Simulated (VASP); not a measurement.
# MgSe (Fm-3m) in VASP: elastic constants with PBEsol+D3(BJ)

Aim: the elastic constants of MgSe with PBEsol+D3(BJ).

Program: VASP 6.6.1. These are calculated values, not measurements. Logs are shortened: lines on timing, memory, paths and dates and some standing lists are left out, and cuts for length are marked.

## Step 1: The cell of the first run

Symmetry: Fm-3m, No. 225, cubic system. Conventional cell: a = 5.451 Å, b = 5.451 Å, c = 5.451 Å, α = 90.00°, β = 90.00°, γ = 90.00°. Se (site symmetry m-3m) has 6 Mg at 2.73 Å within 3.6 Å. Within 3.6 Å of Mg (site symmetry m-3m) lie 6 Se at 2.73 Å.

## Step 2: Elastic constants, PBEsol+D3(BJ)

The input, INCAR:

```
  PREC = Accurate
  ENCUT = 600
  EDIFF = 1E-8
  ISMEAR = 0
  SIGMA = 0.01
  LREAL = F
  LASPH = T
  NELM = 120
  ALGO = Normal
  ISIF = 3
  LWAVE = F
  LCHARG = T
  GGA = PS
  IVDW = 12
  NBANDS = 11
  IBRION = 6
  NFREE = 2
  POTIM = 0.015
  NSW = 1
  GGA_COMPAT = F
```

The input, KPOINTS:

```
Automatic mesh
0
Gamma
  5 5 5
```

The input, POSCAR:

```
MgSe
1.0
    0.0000000000      2.7255000000      2.7255000000
    2.7255000000      0.0000000000      2.7255000000
    2.7255000000      2.7255000000      0.0000000000
Se Mg
1 1
Direct
    0.5000000000      0.5000000000      0.5000000000
    0.0000000000      0.0000000000      0.0000000000
```

Potentials or basis: VASP PAW PBE potentials, release 64 (Se, Mg).

Launch:

```
$ cat potpaw_PBE.64/Se/POTCAR potpaw_PBE.64/Mg/POTCAR > POTCAR
$ mpirun -np 1 vasp_std > vasp.out
```

OUTCAR:

```text
PREC = Accurate
   ENCUT = 600
   EDIFF = 1E-8
   ISMEAR = 0
   LREAL = F
   LASPH = T
   NELM = 120
   ISIF = 3
   GGA = PS
   IVDW = 12
   IBRION = 6
   NFREE = 2
   POTIM = 0.015
   NSW = 1
 IVDW          = 12

 ion  position               nearest neighbor table
   1  0.500  0.500  0.500-   2 2.73   2 2.73   2 2.73   2 2.73   2 2.73   2 2.73
   2  0.000  0.000  0.000-   1 2.73   1 2.73   1 2.73   1 2.73   1 2.73   1 2.73

  LATTYP: Found a face centered cubic cell.
 ALAT       =     5.4510000000

  Lattice vectors:

 A1 = (   0.0000000000,   2.7255000000,   2.7255000000)
 A2 = (   2.7255000000,   0.0000000000,   2.7255000000)
 A3 = (   2.7255000000,   2.7255000000,   0.0000000000)

Analysis of symmetry for initial positions (statically):
=====================================================================
 Subroutine PRICEL returns:
 Original cell was already a primitive cell.

 Routine SETGRP: Setting up the symmetry group for a
 face centered cubic supercell.

 Subroutine GETGRP returns: Found 48 space group operations
 (whereof 48 operations were pure point group operations)
 out of a pool of 48 trial point group operations.

The static configuration has the point symmetry O_h .

Analysis of symmetry for dynamics (positions and initial velocities):
=====================================================================
 Subroutine PRICEL returns:
 Original cell was already a primitive cell.

 Routine SETGRP: Setting up the symmetry group for a
 face centered cubic supercell.

 Subroutine GETGRP returns: Found 48 space group operations
 (whereof 48 operations were pure point group operations)
 out of a pool of 48 trial point group operations.

The dynamic configuration has the point symmetry O_h .

 Subroutine INISYM returns: Found 48 space group operations
 (whereof 48 operations are pure point group operations),
 and found     1 'primitive' translations

----------------------------------------------------------------------------------------

                                     Primitive cell

  volume of cell :      40.4919

  direct lattice vectors                    reciprocal lattice vectors
     0.000000000  2.725500000  2.725500000    -0.183452578  0.183452578  0.183452578
     2.725500000  0.000000000  2.725500000     0.183452578 -0.183452578  0.183452578
     2.725500000  2.725500000  0.000000000     0.183452578  0.183452578 -0.183452578

  length of vectors
     3.854439064  3.854439064  3.854439064     0.317749185  0.317749185  0.317749185

  position of ions in fractional coordinates (direct lattice)
     0.500000000  0.500000000  0.500000000
     0.000000000  0.000000000  0.000000000

  ion indices of the primitive-cell ions
   primitive index   ion index
                 1           1
                 2           2

----------------------------------------------------------------------------------------

 KPOINTS: Automatic mesh

Automatic generation of k-mesh.
 Grid dimensions read from file:
 generate k-points for:    5    5    5

 Generating k-lattice:

  Cartesian coordinates                     Fractional coordinates (reciprocal lattice)
    -0.036690516  0.036690516  0.036690516     0.200000000  0.000000000  0.000000000
     0.036690516 -0.036690516  0.036690516     0.000000000  0.200000000  0.000000000
     0.036690516  0.036690516 -0.036690516     0.000000000  0.000000000  0.200000000

  Length of vectors
     0.063549837  0.063549837  0.063549837

  Shift w.r.t. Gamma in fractional coordinates (k-lattice)
     0.000000000  0.000000000  0.000000000

 Subroutine IBZKPT returns following result:
[... 51 lines left out ...]
   IALGO  =     38    algorithm
   IMIX   =      4    mixing-type and parameters
     AMIX     =   0.40;   BMIX     =  1.00
     AMIX_MAG =   1.60;   BMIX_MAG =  1.00
  volume/ion in A,a.u.               =      20.25       136.63
  Fermi-wavevector in a.u.,A,eV,Ry     =   0.953488  1.801831 12.369596  0.909140
  Thomas-Fermi vector in A             =   2.082148
   LORBIT       =      0    0 simple, 1 ext, 2 COOP (PROOUT), +10 PAW based schemes
   GGA     = PS    functional components
   LHFCALC =     F    Hartree Fock is set to
   AEXX    =    0.0000 exact exchange contribution
   IVDW    =    12    specifies the selected vdW correction
   LEPSILON=     F    determine dielectric tensor
   LRPA    =     F    only Hartree local field effects (RPA)
 finite differences with symmetry
 non-spin polarized calculation
 Gauss-broadening in eV      SIGMA  =   0.01
  energy-cutoff  :      600.00
  volume of cell :       40.49
 maximum number of plane-waves:      1363
   NGX = 15   NGY = 15   NGZ = 15

--------------------------------------- Ionic step        1  -------------------------------------------

 number of electron       8.0000000 magnetization

 Free energy of the ion-electron system (eV)
  ---------------------------------------------------
  ext. energy  EPLUGINS =         0.00000000
  ---------------------------------------------------
  free energy    TOTEN  =        -8.08678312 eV

  energy without entropy =       -8.08678312  energy(sigma->0) =       -8.08678312

------------------------ aborting loop because EDIFF is reached ----------------------------------------

 Edisp (eV)   -0.65753

 E8    (eV) :    -0.4247
[... 105 lines left out ...]
  FREE ENERGIE OF THE ION-ELECTRON SYSTEM (eV)
  ---------------------------------------------------
  free  energy   TOTEN  =        -8.7506349037 eV

  energy  without entropy=       -8.7506349037  energy(sigma->0) =       -8.75063490

[... ionic steps 4 to 14 ...]

--------------------------------------- Ionic step       15  -------------------------------------------

 number of electron       8.0000000 magnetization

------------------------ aborting loop because EDIFF is reached ----------------------------------------
[... 75 lines left out ...]
--------------------------------------- Ionic step       17  -------------------------------------------

 number of electron       8.0000000 magnetization

 Free energy of the ion-electron system (eV)
  ---------------------------------------------------
  ext. energy  EPLUGINS =         0.00000000
  ---------------------------------------------------
  free energy    TOTEN  =        -8.08650964 eV

  energy without entropy =       -8.08650964  energy(sigma->0) =       -8.08650964

 E-fermi :   3.2286     XC(G=0):  -9.6169

 val. band max:        3.1555603014   @ k =   0.0000   0.0000   0.0000
 cond. band min:       5.3160382022   @ k =   0.4000   0.4000   0.0000
 fundamental gap:      2.1604779008
 Fermi energy:         3.2285707331

 k-point     1 :       0.0000    0.0000    0.0000
  band No.  band energies     occupation
      1      -9.8153      2.00000
      2       3.1552      2.00000
      3       3.1556      2.00000
      4       3.1556      2.00000
      5       5.6498      0.00000
      6      10.4789      0.00000
      7      10.4789      0.00000
      8      10.4793      0.00000
      9      13.0882      0.00000
     10      13.0888      0.00000
     11      13.9387      0.00000
[... 269 lines left out ...]
  FREE ENERGIE OF THE ION-ELECTRON SYSTEM (eV)
  ---------------------------------------------------
  free  energy   TOTEN  =        -8.7440380281 eV

  energy  without entropy=       -8.7440380281  energy(sigma->0) =       -8.74403803

 INTERNAL STRAIN TENSORS FROM STRAINED CELLS
 ============================================

 INTERNAL STRAIN TENSOR FOR ION    1 for displacements in x,y,z  (eV/Angst):
          X           Y           Z          XY          YZ          ZX
  --------------------------------------------------------------------------------
  x     0.00000     0.00000    -0.00000     0.00000    -0.00000    -0.00000
  y    -0.00000     0.00000     0.00000    -0.00000     0.00000    -0.00000
  z     0.00000    -0.00000     0.00000     0.00000     0.00000    -0.00000

 INTERNAL STRAIN TENSORS FROM DISPLACED ATOMS
 ============================================

 INTERNAL STRAIN TENSOR FOR ION    1 for displacements in x,y,z  (eV/Angst):
          X           Y           Z          XY          YZ          ZX
  --------------------------------------------------------------------------------
  x     0.00000     0.00000     0.00000     0.00000     0.00000     0.00000
  y     0.00000     0.00000     0.00000     0.00000     0.00000     0.00000
  z     0.00000     0.00000     0.00000     0.00000     0.00000     0.00000

 INTERNAL STRAIN TENSOR FOR ION    2 for displacements in x,y,z  (eV/Angst):
          X           Y           Z          XY          YZ          ZX
  --------------------------------------------------------------------------------
  x     0.00000     0.00000     0.00000     0.00000     0.00000     0.00000
  y     0.00000     0.00000     0.00000     0.00000     0.00000     0.00000
  z     0.00000     0.00000     0.00000     0.00000     0.00000     0.00000

 Eigenvectors and eigenvalues of the dynamical matrix
 ----------------------------------------------------

   1 f  =    5.650698 THz    35.504386 2PiTHz  188.487012 cm-1    23.369401 meV
             X         Y         Z           dx          dy          dz
      2.725500  2.725500  2.725500     0.485221    0.000000    0.000000
      0.000000  0.000000  0.000000    -0.874391    0.000000    0.000000
[... 21 lines left out ...]
   6 f/i=    0.000494 THz     0.003105 2PiTHz    0.016483 cm-1     0.002044 meV
             X         Y         Z           dx          dy          dz
      2.725500  2.725500  2.725500    -0.623594   -0.537220    0.295104
      0.000000  0.000000  0.000000    -0.346047   -0.298116    0.163760

--------------------------------------------------------------------------------------------------------

 ELASTIC MODULI CONTR FROM IONIC RELAXATION (kBar)
 Direction    XX          YY          ZZ          XY          YZ          ZX
 --------------------------------------------------------------------------------
 XX           0.0000      0.0000      0.0000      0.0000      0.0000      0.0000
 YY           0.0000      0.0000      0.0000      0.0000      0.0000      0.0000
 ZZ           0.0000      0.0000      0.0000      0.0000      0.0000      0.0000
 XY           0.0000      0.0000      0.0000      0.0000      0.0000      0.0000
 YZ           0.0000      0.0000      0.0000      0.0000      0.0000      0.0000
 ZX           0.0000      0.0000      0.0000      0.0000      0.0000      0.0000
 --------------------------------------------------------------------------------

 TOTAL ELASTIC MODULI (kBar)
 Direction    XX          YY          ZZ          XY          YZ          ZX
 --------------------------------------------------------------------------------
 XX        1236.1008    321.0622    321.0622     -0.0000      0.0000     -0.0000
 YY         321.0622   1236.1008    321.0622     -0.0000      0.0000     -0.0000
 ZZ         321.0622    321.0622   1236.1008      0.0000     -0.0000     -0.0000
 XY          -0.0000     -0.0000      0.0000    436.2091     -0.0000      0.0000
 YZ           0.0000      0.0000     -0.0000     -0.0000    436.2091     -0.0000
 ZX          -0.0000     -0.0000     -0.0000      0.0000     -0.0000    436.2091
 --------------------------------------------------------------------------------
```

Wall time 93 s (1 thread of AMD EPYC 9R45 (Zen 5), shared host); peak memory 0.19 GiB.

Results:

- Elastic constants C11, C12, C44: 121, 29, 44 GPa
- Voigt bulk modulus: 60 GPa
- Highest phonon frequency at Γ, LO-TO splitting left out: 188 cm⁻¹
- Dispersion energy per atom: -0.329 eV

Phonon frequencies in cm⁻¹ (negative: imaginary):
```tsv
q point	frequencies
(0.000, 0.000, 0.000)	0 0 0 188 188 188
```

Elastic tensor in Voigt notation (GPa, in the Cartesian axes of the cell as first typed):
```
121  29  29   0   0   0
 29 121  29   0   0   0
 29  29 121   0   0   0
  0   0   0  44   0   0
  0   0   0   0  44   0
  0   0   0   0   0  44
```

Clamped-ion elastic tensor (GPa):
```
121  29  29   0   0   0
 29 121  29   0   0   0
 29  29 121   0   0   0
  0   0   0  44   0   0
  0   0   0   0  44   0
  0   0   0   0   0  44
```

On the elastic constants: the cell is under a tension of 2.6 GPa (a pressure of −2.6 GPa), the mean of the first three numbers on OUTCAR's first "in kB" line. VASP's IBRION = 6 tables leave the pressure out of the nine constants of the upper-left block (C11, C12, …, C33). This is a convention, and it matters only for a stressed cell: the moduli and the test of stability need the slopes of stress against strain, which include it. So 2.6 GPa was taken from those nine, and the others, such as C44, are unchanged. That makes C11 121 GPa in place of 124, and the Voigt bulk modulus 60 GPa in place of 63. The table in the OUTCAR excerpt is as VASP printed it.

Caveat: the k points lie up to 0.40 Å⁻¹ apart; the cell is under stress, which shifts elastic constants; three body term missing; the PAW data sets were made with another functional, which shifts forces and pressure a little.
